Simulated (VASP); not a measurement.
# BaTiO3 (R3m) in VASP: single point with PBE

Aim: the single point of BaTiO3 with PBE.

Everything below comes from runs of VASP 6.6.1. Logs are shortened: lines on timing, memory, paths and dates and some standing lists are left out, and cuts for length are marked.

## (1) The cell of the first run

Symmetry: R3m, No. 160, trigonal system. The conventional cell has a = 5.680 Å, b = 5.680 Å, c = 6.994 Å, α = 90.00°, β = 90.00°, γ = 120.00°. Within 3.7 Å of Ba (site symmetry 3m) lie 12 O at 2.78 to 2.93 Å and 8 Ti at 3.40 to 3.59 Å. Within 2.5 Å of Ti (site symmetry 3m) lie 6 O at 1.87 to 2.16 Å. O (site symmetry m) has 2 Ti at 1.87 to 2.16 Å within 2.5 Å.

## (2) Single point, PBE

Contents of INCAR:

```
SYSTEM = BaTiO3
ALGO     = Normal         ! electronic algorithm
EDIFF    = 1E-6           ! SCF threshold, eV
ENCUT    = 1340           ! plane-wave cutoff, eV
GGA      = PE             ! functional
GGA_COMPAT= .FALSE.      
ISIF     = 2              ! what is computed and relaxed
ISMEAR   = -1             ! smearing method
LASPH    = .TRUE.         ! aspherical terms in the spheres
LCHARG   = .FALSE.        ! write CHGCAR
LREAL    = .FALSE.        ! projectors in reciprocal space
LWAVE    = .FALSE.        ! write WAVECAR
NBANDS   = 28             ! bands
NELM     = 120            ! most SCF steps
PREC     = Accurate       ! precision mode
SIGMA    = 0.02           ! smearing width, eV
```

Contents of KPOINTS:

```
k-points
0
G
  6 6 6
  0 0 0
```

Contents of POSCAR:

```
BaTiO3
1.0
    2.8399983119      1.6396737899      2.3313532713
   -2.8399983119      1.6396737899      2.3313532713
    0.0000000000     -3.2793475798      2.3313532713
Ba Ti O
1 1 3
Direct
   -0.0032057836     -0.0032057836     -0.0032057836
    0.4833346622      0.4833346622      0.4833346622
    0.5098255459      0.5098255459      0.0194200296
    0.0194200296      0.5098255459      0.5098255459
    0.5098255459      0.0194200296      0.5098255459
```

Potentials or basis: VASP PAW PBE potentials, release 64 (Ba_sv, Ti_sv, O_h).

Started as:

```console
cat potpaw_PBE.64/Ba_sv/POTCAR potpaw_PBE.64/Ti_sv/POTCAR potpaw_PBE.64/O_h/POTCAR > POTCAR
mpirun -np 1 vasp_std > vasp.out
```

OUTCAR:

```text
SYSTEM = BaTiO3
   EDIFF = 1E-6
   ENCUT = 1340
   GGA = PE
   ISIF = 2
   ISMEAR = -1
   LASPH = .TRUE.
   LREAL = .FALSE.
   NELM = 120
   PREC = Accurate

 ion  position               nearest neighbor table
   1  0.997  0.997  0.997-   4 2.78   5 2.78   3 2.78   3 2.84   3 2.84   5 2.84   4 2.84   4 2.84
                             5 2.84   4 2.93   5 2.93   3 2.93   2 3.40   2 3.45   2 3.45   2 3.45
   2  0.483  0.483  0.483-   4 1.87   5 1.87   3 1.87   5 2.16   4 2.16   3 2.16   1 3.40   1 3.45
                             1 3.45   1 3.45   1 3.51   1 3.51   1 3.51   1 3.59
   3  0.510  0.510  0.019-   2 1.87   2 2.16   1 2.78   1 2.84   1 2.84   1 2.93
   4  0.019  0.510  0.510-   2 1.87   2 2.16   1 2.78   1 2.84   1 2.84   1 2.93
   5  0.510  0.019  0.510-   2 1.87   2 2.16   1 2.78   1 2.84   1 2.84   1 2.93

  LATTYP: Found a trigonal (rhomboedric) cell.
 ALAT       =     4.0235964788
 COS(alpha) =     0.0035917364

  Lattice vectors:

 A1 = (   2.8399983119,   1.6396737899,   2.3313532713)
 A2 = (  -2.8399983119,   1.6396737899,   2.3313532713)
 A3 = (   0.0000000000,  -3.2793475798,   2.3313532713)

Analysis of symmetry for initial positions (statically):
=====================================================================
 Subroutine PRICEL returns:
 Original cell was already a primitive cell.

 Routine SETGRP: Setting up the symmetry group for a
 trigonal (rhombohedral) supercell.

 Subroutine GETGRP returns: Found  6 space group operations
 (whereof  6 operations were pure point group operations)
 out of a pool of 12 trial point group operations.

The static configuration has the point symmetry C_3v.

Analysis of symmetry for dynamics (positions and initial velocities):
=====================================================================
 Subroutine PRICEL returns:
 Original cell was already a primitive cell.

 Routine SETGRP: Setting up the symmetry group for a
 trigonal (rhombohedral) supercell.

 Subroutine GETGRP returns: Found  6 space group operations
 (whereof  6 operations were pure point group operations)
 out of a pool of 12 trial point group operations.

The dynamic configuration has the point symmetry C_3v.

 Subroutine INISYM returns: Found  6 space group operations
 (whereof  6 operations are pure point group operations),
 and found     1 'primitive' translations

----------------------------------------------------------------------------------------

                                     Primitive cell

  volume of cell :      65.1381

  direct lattice vectors                    reciprocal lattice vectors
     2.839998312  1.639673790  2.331353271     0.176056443  0.101646235  0.142978474
    -2.839998312  1.639673790  2.331353271    -0.176056443  0.101646235  0.142978474
     0.000000000 -3.279347580  2.331353271     0.000000000 -0.203292469  0.142978474

  length of vectors
     4.023596479  4.023596479  4.023596479     0.248537064  0.248537064  0.248537064

  position of ions in fractional coordinates (direct lattice)
     0.996794216  0.996794216  0.996794216
     0.483334662  0.483334662  0.483334662
     0.509825546  0.509825546  0.019420030
     0.019420030  0.509825546  0.509825546
     0.509825546  0.019420030  0.509825546

  ion indices of the primitive-cell ions
   primitive index   ion index
                 1           1
                 2           2
                 3           3
                 4           4
                 5           5

----------------------------------------------------------------------------------------

 KPOINTS: k-points

Automatic generation of k-mesh.
 Grid dimensions read from file:
 generate k-points for:    6    6    6

 Generating k-lattice:

  Cartesian coordinates                     Fractional coordinates (reciprocal lattice)
     0.029342740  0.016941039  0.023829746     0.166666667  0.000000000  0.000000000
    -0.029342740  0.016941039  0.023829746     0.000000000  0.166666667  0.000000000
     0.000000000 -0.033882078  0.023829746     0.000000000  0.000000000  0.166666667

  Length of vectors
     0.041422844  0.041422844  0.041422844

  Shift w.r.t. Gamma in fractional coordinates (k-lattice)
     0.000000000  0.000000000  0.000000000

 Subroutine IBZKPT returns following result:
 ===========================================

 Found     32 irreducible k-points:

 Following reciprocal coordinates:
            Coordinates               Weight
  0.000000  0.000000  0.000000      1.000000
  0.166667 -0.000000 -0.000000      6.000000
  0.333333 -0.000000 -0.000000      6.000000
  0.500000  0.000000 -0.000000      3.000000
  0.166667  0.166667 -0.000000      6.000000
  0.333333  0.166667 -0.000000     12.000000
[... 16 lines left out ...]
  0.500000  0.500000  0.166667      6.000000
 -0.333333  0.500000  0.166667     12.000000
 [... further k-points ...]
   k-points           NKPTS =     32   k-points in BZ     NKDIM =     32   number of bands    NBANDS=     28
   number of dos      NEDOS =    301   number of ions     NIONS =      5
   total plane-waves  NPLWV = 110592
   dimension x,y,z NGX =    48 NGY =   48 NGZ =   48
   dimension x,y,z NGXF=    96 NGYF=   96 NGZF=   96
   ions per type =               1   1   3
   NGX,Y,Z   is equivalent  to a cutoff of  19.83, 19.83, 19.83 a.u.
   NGXF,Y,Z  is equivalent  to a cutoff of  39.67, 39.67, 39.67 a.u.
 SYSTEM =  BaTiO3
   PREC   = accura    normal or accurate (medium, high low for compatibility)
   ISTART =      0    job   : 0-new  1-cont  2-samecut
   ICHARG =      2    charge: 1-file 2-atom 10-const
   ISPIN  =      1    spin polarized calculation?
   LNONCOLLINEAR =      F non collinear calculations
   LSORBIT =      F    spin-orbit coupling
   LASPH  =      T    aspherical Exc in radial PAW
   ENCUT  = 1340.0 eV  98.49 Ry    9.92 a.u.  12.01 12.01 12.01*2*pi/ulx,y,z
   NELM   =    120;   NELMIN=  2; NELMDL= -5     # of ELM steps
   EDIFF  = 0.1E-05   stopping-criterion for ELM
   LREAL  =      F    real-space projection
   EDIFFG = 0.1E-04   stopping-criterion for IOM
   NSW    =      0    number of steps for IOM
   IBRION =     -1    ionic relax: 0-MD 1-quasi-New 2-CG
   NFREE  =      0    steps in history (QN), initial steepest desc. (CG)
   ISIF   =      2    stress and relaxation
   ISYM   =      2    0-nonsym 1-usesym 2-fastsym
   POTIM  = 0.5000    time-step for ionic-motion
   TEBEG  =    0.0;   TEEND  =   0.0 temperature during run
   PSTRESS=    0.0 pullay stress
   NELECT =      40.0000    total number of electrons
   NUPDOWN=      -1.0000    fix difference up-down
   EMIN   =  10.00;   EMAX   =-10.00  energy-range for DOS
   EFERMI =   0.00;   METHOD = LEGACY
   ISMEAR =    -1;   SIGMA  =   0.02  broadening in eV -4-tet -1-fermi 0-gaus
   EFERMI_NEDOS =   21; number of points for ismear=-14 and -15
   IALGO  =     38    algorithm
   IMIX   =      4    mixing-type and parameters
     AMIX     =   0.40;   BMIX     =  1.00
     AMIX_MAG =   1.60;   BMIX_MAG =  1.00
  volume/ion in A,a.u.               =      13.03        87.91
  Fermi-wavevector in a.u.,A,eV,Ry     =   1.391500  2.629554 26.344582  1.936272
  Thomas-Fermi vector in A             =   2.515333
   LORBIT       =      0    0 simple, 1 ext, 2 COOP (PROOUT), +10 PAW based schemes
   GGA     = PE    functional components
   LHFCALC =     F    Hartree Fock is set to
   AEXX    =    0.0000 exact exchange contribution
   IVDW    =     0    specifies the selected vdW correction
   LEPSILON=     F    determine dielectric tensor
   LRPA    =     F    only Hartree local field effects (RPA)
 non-spin polarized calculation
  energy-cutoff  :     1340.00
  volume of cell :       65.14
 maximum number of plane-waves:      7280
   NGX = 25   NGY = 25   NGZ = 25

 number of electron      40.0000001 magnetization

 Free energy of the ion-electron system (eV)
  ---------------------------------------------------
  ext. energy  EPLUGINS =         0.00000000
  ---------------------------------------------------
  free energy    TOTEN  =       -40.05411637 eV

  energy without entropy =      -40.05411637  energy(sigma->0) =      -40.05411637

 E-fermi :   4.4710     XC(G=0): -11.1585

 val. band max:        3.9977912507   @ k =   0.5000   0.5000   0.5000
 cond. band min:       6.4580892755   @ k =   0.0000   0.0000   0.0000
 fundamental gap:      2.4602980248
 Fermi energy:         4.4709860006

 k-point     1 :       0.0000    0.0000    0.0000
  band No.  band energies     occupation
      1     -52.2905      2.00000
      2     -28.5453      2.00000
      3     -28.5453      2.00000
      4     -28.5452      2.00000
      5     -20.8335      2.00000
      6     -12.7832      2.00000
[... 20 lines left out ...]
     27       9.0720      0.00000
     28      11.2087      0.00000

 k-point     2 :       0.1667   -0.0000   -0.0000
  band No.  band energies     occupation
      1     -52.2903      2.00000
      2     -28.5577      2.00000
      3     -28.5448      2.00000
      4     -28.5447      2.00000
      5     -20.8067      2.00000
      6     -12.8001      2.00000
[... 20 lines left out ...]
     27       9.5869      0.00000
     28      11.8560      0.00000

 k-point     3 :       0.3333   -0.0000   -0.0000
  band No.  band energies     occupation
      1     -52.2898      2.00000
      2     -28.5824      2.00000
      3     -28.5438      2.00000
      4     -28.5437      2.00000
      5     -20.7521      2.00000
      6     -12.9097      2.00000
[... 20 lines left out ...]
     27      10.7885      0.00000
     28      12.2833      0.00000

 k-point     4 :       0.5000    0.0000   -0.0000
  band No.  band energies     occupation
      1     -52.2896      2.00000
      2     -28.5946      2.00000
      3     -28.5434      2.00000
      4     -28.5432      2.00000
      5     -20.7243      2.00000
      6     -12.9855      2.00000
[... 578 lines left out ...]
     27      11.4512      0.00000
     28      12.3994      0.00000

 k-point    23 :       0.5000    0.5000    0.1667
  band No.  band energies     occupation
      1     -52.2884      2.00000
      2     -28.5909      2.00000
      3     -28.5906      2.00000
      4     -28.5534      2.00000
      5     -20.6384      2.00000
      6     -12.3033      2.00000
[... 20 lines left out ...]
     27      12.4590      0.00000
     28      12.7858      0.00000

 k-point    24 :      -0.3333    0.5000    0.1667
  band No.  band energies     occupation
      1     -52.2887      2.00000
      2     -28.5915      2.00000
      3     -28.5788      2.00000
      4     -28.5538      2.00000
      5     -20.6557      2.00000
      6     -12.4739      2.00000
[... 20 lines left out ...]
     27      12.1135      0.00000
     28      12.5784      0.00000

 [... further k-points ...]

------------------------ aborting loop because EDIFF is reached ----------------------------------------

  FORCE on cell =-STRESS in cart. coord.  units (eV):
  Direction    XX          YY          ZZ          XY          YZ          ZX
  --------------------------------------------------------------------------------------
  -------------------------------------------------------------------------------------
  Total        1.9197123      1.9197123      1.8555575      0.0000000     -0.0000000      0.0000000
  in kB       47.2184648     47.2184648     45.6404707      0.0000000     -0.0000000      0.0000000
  external PRESSURE =      46.6924667 kB  Pullay stress =       0.0000000 kB

 VOLUME and BASIS-vectors are now :
 -----------------------------------------------------------------------------
  energy-cutoff  :     1340.00
  volume of cell :       65.14
      direct lattice vectors                 reciprocal lattice vectors
     2.839998312  1.639673790  2.331353271     0.176056443  0.101646235  0.142978474
    -2.839998312  1.639673790  2.331353271    -0.176056443  0.101646235  0.142978474
     0.000000000 -3.279347580  2.331353271     0.000000000 -0.203292469  0.142978474

 POSITION                                       TOTAL-FORCE (eV/Angst)
 -----------------------------------------------------------------------------------
      0.00000      0.00000      6.97164        -0.000000     -0.000000      0.023289
      0.00000      0.00000      3.38047        -0.000000     -0.000000      0.092714
      0.00000      1.60821      2.42244        -0.000000      0.103227     -0.038668
     -1.39275     -0.80411      2.42244        -0.089397     -0.051613     -0.038668
      1.39275     -0.80411      2.42244         0.089397     -0.051613     -0.038668
 -----------------------------------------------------------------------------------
    total drift:                               -0.000000     -0.000000     -0.000410

  FREE ENERGIE OF THE ION-ELECTRON SYSTEM (eV)
  ---------------------------------------------------
  free  energy   TOTEN  =       -40.0541163672 eV

  energy  without entropy=      -40.0541163672  energy(sigma->0) =      -40.05411637
```

Run time: 3.3 min. Hardware: 1 thread of AMD EPYC 7R13 (Zen 3), shared host; peak memory 0.46 GiB.

What came out:

| Property | Result |
| --- | --- |
| Free energy | -40.0541 eV |
| Pressure | 4.7 GPa |
| Largest force | 0.110 eV/Å |
| Band gap on the k mesh | 2.46 eV (least direct gap 2.91 eV) |

Forces in eV/Å, atoms in the order of the input:
```
Ba   0.000  0.000  0.023
Ti   0.000  0.000  0.093
O    0.000  0.103 -0.039
O   -0.089 -0.052 -0.039
O    0.089 -0.052 -0.039
```

Caveat: the cell stands under pressure; spin-orbit coupling is left out, which moves the levels of the heavy elements.
